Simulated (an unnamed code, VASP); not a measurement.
## La2MoF: VASP beside the unnamed code

```xyz
4
Lattice="3.5805 0.0000 0.0000 -1.7903 3.1008 0.0000 0.0000 0.0000 8.1133" Properties=species:S:1:pos:R:3 pbc="T T T"
La    0.0000    2.0672    2.1577
La    1.7903    1.0336    5.9556
Mo    0.0000    0.0000    0.0000
F     0.0000    0.0000    4.0567
```

Change from the starting cell: species swapped into the LiVSe2 type (P-3m1, No. 164).

Alike in both runs: functional PBE; k mesh 12 × 12 × 6; occupations gaussian, width 0.1 eV; no spin polarisation.

The unnamed code relaxed the structure, and its values are those at the end. VASP's run is a single point on that final structure, the one shown.

```csv
,VASP,unnamed code
version,VASP 6.6.1,unnamed code
potentials or method,"VASP PAW PBE potentials, release 64 (La, Mo_sv, F)","scalar-relativistic, plane waves, PAW"
plane-wave cutoff (eV),520,420
valence electrons in the cell,43,43
```

|  | VASP | unnamed code | unnamed code less VASP |
| --- | --- | --- | --- |
| gap on the k mesh at the Fermi level (eV) | none | none | - |
| pressure (GPa) | -0.1 | 0.0 | +0.05 |
| rms of the force components (eV/Å) | 0.004 | 0.000 | -0.0036 |

A gap of «none» marks a metal or a gap that the smearing closes. The functional is the same, so the differences come from potentials, cutoffs and numerics.

Neither program's run includes spin-orbit coupling.

How long it took:

|  | VASP | unnamed code |
| --- | --- | --- |
| wall time | not given | 117 s |
| run on | 1 core | 1 thread |
| processor | virtual AMD Turin | Arm Neoverse V1 |
| launch command | `mpirun -np 1 vasp_std > vasp.out` | `dft run input.yaml --threads 1 --pin off --max-ram 2560MiB --backend cpu --events-out ev --progress --plain --runs-dir out` |

Each run was timed once on a host shared with other jobs, which can slow it. The unnamed code's time covers its whole relaxation, of 6 steps. The unnamed code was a development build. These times show the scale of the cost.
